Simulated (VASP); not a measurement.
Here is a VASP 6.6.1 calculation.

File POSCAR:

```
MgSe
1.0
    4.3066838707      0.0000000000      0.0000000000
   -2.1533419354      3.7296976381      0.0000000000
    0.0000000000      0.0000000000      6.6860290043
Mg Se
2 2
Direct
    0.6666666667      0.3333333333      0.4940303081
    0.3333333333      0.6666666667      0.9940303081
    0.6666666667      0.3333333333      0.8809696919
    0.3333333333      0.6666666667      0.3809696919
```

The input INCAR.step1:

```
SYSTEM = MgSe
PREC = Accurate ; ENCUT = 660
ISMEAR = 0 ; SIGMA = 0.01
LREAL = .False. ; LASPH = .True.
NELM = 120 ; NBANDS = 16
GGA = PE ; ALGO = Normal
EDIFF = 1E-5 ; LWAVE = .True.
LCHARG = .False. ; GGA_COMPAT = .False.
```

Contents of INCAR.step2:

```
SYSTEM = MgSe
PREC = Accurate ; ENCUT = 660
EDIFF = 1E-6 ; ISMEAR = 0
SIGMA = 0.01 ; LREAL = .False.
LASPH = .True. ; NELM = 120
ALGO = Normal ; ISIF = 2
LWAVE = .False. ; LCHARG = .False.
METAGGA = R2SCAN ; LMIXTAU = .True.
NBANDS = 16 ; ISTART = 1
GGA_COMPAT = .False.
```

Contents of KPOINTS:

```
Automatic mesh
0
Gamma
  6 6 4
  0 0 0
```

Potentials or basis: VASP PAW PBE potentials, release 64 (Mg, Se).

Command:

```console
$ cat potpaw_PBE.64/Mg/POTCAR potpaw_PBE.64/Se/POTCAR > POTCAR
$ cp INCAR.step1 INCAR
$ mpirun -np 1 vasp_std > vasp.out
$ cp INCAR.step2 INCAR
$ mpirun -np 1 vasp_std > vasp.out
```

(1) Predict the pressure.

(2) Estimate the band gap on the k mesh.

Answers

(1) -1.3 GPa.

(2) 3.09 eV.

Caveat: the cell differs from its parent crystal (in-plane strain +0.02, then relaxed in part); the PAW data sets were made with another functional, which shifts forces and pressure a little.

Cost: the r2SCAN single point behind this (4 atoms in its input) needed 4.5 min of wall time on one MPI rank of Intel Xeon 8259CL. The host was shared with other jobs, which can slow a run.
